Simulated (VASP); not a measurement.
Crystal: ZnH2I4.

```
Zn H I
1.0
    -2.39027    2.39027    7.81824
     2.39027   -2.39027    7.81824
     2.39027    2.39027   -7.81824
Zn H I
1 2 4
Direct
  0.00000 0.00000 0.00000
  0.35500 0.35500 0.00000
  0.64500 0.64500 0.00000
  0.50000 0.00000 0.50000
  0.00000 0.50000 0.50000
  0.85022 0.85022 0.00000
  0.14978 0.14978 0.00000
```

The cell was generated, and may not be a known phase.

| Item | Value |
| --- | --- |
| Program | VASP 6.6.1 |
| Task | relaxation of cell and atoms |
| Functional | PBE |
| Potentials or basis | VASP PAW PBE potentials, release 64 (Zn, H, I) |
| Cutoff | 600 eV |
| k mesh | 4 × 4 × 4 |
| Occupations | gaussian, width 0.15 eV |
| Spin | no spin polarisation |

At the start: pressure 18.0 GPa; volume 25.52 Å³/atom.

Question: How do energy, volume and symmetry change on relaxing?

Answer: Over 31 steps the energy falls by 1370.1 meV/atom and the volume is 35.06 Å³/atom (+37.4 %); space group I4/mmm (No. 139, to 0.1 Å) before and after.

The path:
```csv
step,energy change (eV),largest force (eV/Å),pressure (GPa),volume (Å³)
1,0.0000,4.8266,18.05,178.67
2,-3.6766,0.3536,-1.03,263.77
3,-3.6989,0.3341,-0.13,250.91
4,-3.7016,0.3392,-0.37,254.16
5,-3.9383,0.4982,-0.60,253.27
6,-4.5489,1.8336,-0.40,248.66
7,-3.1050,10.7095,7.60,229.45
8,-4.5605,2.8563,0.46,245.77
9,-4.5662,3.4796,0.92,244.14
10,-4.6303,3.6346,0.92,244.27
11,-4.8333,4.1375,0.93,244.51
12,-5.2726,5.1614,1.20,244.39
13,-5.7841,6.4650,3.40,241.65
14,-5.9638,5.9352,3.45,242.55
15,-6.0730,3.3408,4.32,245.00
16,-6.1190,4.6006,3.85,244.08
17,-6.3150,4.3109,3.42,245.13
18,-6.8210,3.5854,2.25,248.23
19,-7.5391,2.6425,0.47,254.32
20,-8.2480,1.9419,-1.64,265.99
21,-8.5497,2.0868,-3.07,287.35
22,-8.9885,1.2673,-2.38,278.77
23,-9.2401,0.7211,-0.90,267.58
24,-9.3848,0.5999,-0.68,260.07
25,-9.5666,0.3729,0.19,244.21
26,-9.5741,0.3245,0.64,238.83
27,-9.5755,0.3364,0.51,240.23
28,-9.5811,0.3335,-0.10,243.65
29,-9.5846,0.0983,0.12,242.31
30,-9.5862,0.0934,0.11,243.10
31,-9.5906,0.0769,0.05,245.45
```

Final structure:
```yaml
crystal:
  lattice:
    - [-2.81387, 2.81387, 7.74982]
    - [2.81387, -2.81387, 7.74982]
    - [2.81387, 2.81387, -7.74982]
  atoms:
    - { symbol: Zn, position: [0.00000, 0.00000, 0.00000] }
    - { symbol: H, position: [0.33619, 0.33619, 0.00000] }
    - { symbol: H, position: [0.66381, 0.66381, 0.00000] }
    - { symbol: I, position: [0.50000, 0.00000, 0.50000] }
    - { symbol: I, position: [0.00000, 0.50000, 0.50000] }
    - { symbol: I, position: [0.76926, 0.76926, 0.00000] }
    - { symbol: I, position: [0.23074, 0.23074, 0.00000] }
```

Caveat: the volume moved by over 15 % at a fixed basis, so the end points are rough; the relaxation stopped at a loose force limit of 0.08 eV/Å, so its end isn't a converged minimum.

Timing: the PBE cell relaxation behind this (7 atoms in its input) took 55 min of wall time on one MPI rank of Intel Xeon 6975P-C (Granite Rapids). Launch command: `mpirun -np 1 vasp_std > vasp.out`. The host was shared with other jobs, which can slow a run.
